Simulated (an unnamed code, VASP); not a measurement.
# Two plane-wave programs on V3MoS8

```
CELL_PARAMETERS angstrom
3.18814 0.00000 0.00000
-1.59407 2.76101 0.00000
0.00000 0.00000 26.60859
ATOMIC_POSITIONS crystal
V 0.33333 0.66667 0.00050
V 0.66667 0.33333 0.24819
V 0.66667 0.33333 0.75139
Mo 0.33333 0.66667 0.49992
S 0.33333 0.66667 0.19242
S 0.33333 0.66667 0.69560
S 0.66667 0.33333 0.94466
S 0.66667 0.33333 0.44126
S 0.33333 0.66667 0.30399
S 0.33333 0.66667 0.80719
S 0.66667 0.33333 0.05631
S 0.66667 0.33333 0.55857
```

Alike in both runs: functional PBE; k mesh 6 × 6 × 1; occupations gaussian, width 0.1 eV; collinear spin.

The unnamed code relaxed the structure, and its values are those at the end. VASP's run is a single point on that final structure, the one shown.

```csv
,VASP,unnamed code
version,VASP 6.6.1,unnamed code
potentials or method,"VASP PAW PBE potentials, release 64 (V_sv, Mo_sv, S)","scalar-relativistic, plane waves, PAW"
plane-wave cutoff (eV),520,420
valence electrons in the cell,101,101
```

VASP gave:

| Quantity | Value |
| --- | --- |
| gap on the k mesh at the Fermi level (eV) | none |
| pressure (GPa) | -0.1 |
| rms of the force components (eV/Å) | 0.010 |
| net moment per atom (μB) | 0.08 |
| size of the moment on the site where the two differ most (μB) | 0.88 |

Problem. Estimate the unnamed code's values.

Solution. gap on the k mesh at the Fermi level (eV): none; pressure (GPa): -0.1; rms of the force components (eV/Å): 0.009; net moment per atom (μB): 0.08; size of the moment on the site where the two differ most (μB): 0.78.

Site moments also hang on the region over which each program counts them. A gap of «none» marks a metal or a gap that the smearing closes.

The k mesh is coarse, so the values compare programs but aren't converged.

Cost of the runs:

- unnamed code: 36 s of wall time on 4 threads of an Intel Xeon 6975P-C (Granite Rapids), started by `dft run input.yaml --threads 4 --pin off --max-ram 8192MiB --backend cpu --events-out ev --progress --plain --runs-dir out`.

Each time is that of a single run on a host shared with other jobs, which can slow it. The unnamed code's time covers its whole relaxation, of 5 steps. The unnamed code was a development build. These times show the scale of the cost.
